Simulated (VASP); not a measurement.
Wanted: the native input for a VASP 6.6.1 run.

- Task: single point
- Functional: r2SCAN
- Potentials or basis: VASP PAW PBE potentials, release 64 (In_d, As)
- Cutoff: 520 eV
- k mesh: 8 × 8 × 8
- Occupations: fermi-dirac, width 0.02 eV
- Spin: no spin polarisation
- Dipole correction: no
- Further INCAR settings: ALGO = Normal; EDIFF = 1e-06; NBANDS = 16

InAs:

```
In As
1.0
    -0.09617    3.05005    3.05005
     3.05005   -0.09617    3.05005
     3.05005    3.05005   -0.09617
In As
1 1
Cartesian
  -0.0151 -0.0151 -0.0151
  1.5161 1.5161 1.5161
```

This cell differs from its parent crystal: epitaxial 111 strain +3.0%.

One way to write it, as run:

POSCAR

```
InAs
1.0
   -0.0961747055      3.0500534818      3.0500534818
    3.0500534818     -0.0961747055      3.0500534818
    3.0500534818      3.0500534818     -0.0961747055
In As
1 1
Direct
   -0.0025179149     -0.0025179149     -0.0025179149
    0.2525179149      0.2525179149      0.2525179149
```

INCAR.step1

```
SYSTEM = InAs
PREC = Accurate ; ENCUT = 520
ISMEAR = -1 ; SIGMA = 0.02
LREAL = .False. ; LASPH = .True.
NELM = 80 ; NBANDS = 16
GGA = PE ; ALGO = Normal
EDIFF = 1E-4 ; LWAVE = .True.
LCHARG = .False.
```

INCAR.step2

```
SYSTEM = InAs
PREC = Accurate ; ENCUT = 520
EDIFF = 1E-6 ; ISMEAR = -1
SIGMA = 0.02 ; LREAL = .False.
LASPH = .True. ; NELM = 80
ALGO = Normal ; ISIF = 2
LWAVE = .False. ; LCHARG = .False.
METAGGA = R2SCAN ; LMIXTAU = .True.
NBANDS = 16 ; ISTART = 1
```

KPOINTS

```
Automatic mesh
0
Gamma
  8 8 8
  0 0 0
```

Potentials or basis: VASP PAW PBE potentials, release 64 (In_d, As).

Run with:

```console
$ cat potpaw_PBE.64/In_d/POTCAR potpaw_PBE.64/As/POTCAR > POTCAR
$ cp INCAR.step1 INCAR
$ mpirun -np 1 vasp_std > vasp.out
$ cp INCAR.step2 INCAR
$ mpirun -np 1 vasp_std > vasp.out
```

It gave:

```yaml
Pressure: -2.2 GPa
Largest_force: 0.010 eV/Å
Band_gap_on_the_k_mesh: 0.23 eV (least direct gap 0.29 eV)
```

Caveat: the cell differs from its parent crystal (epitaxial 111 strain +3.0%); the PAW data sets were made with another functional, which shifts forces and pressure a little; spin-orbit coupling is left out, which moves the levels of the heavy elements.

It took 3.5 min on 1 thread of Intel Xeon 8259CL (shared host), peak memory 0.23 GiB.
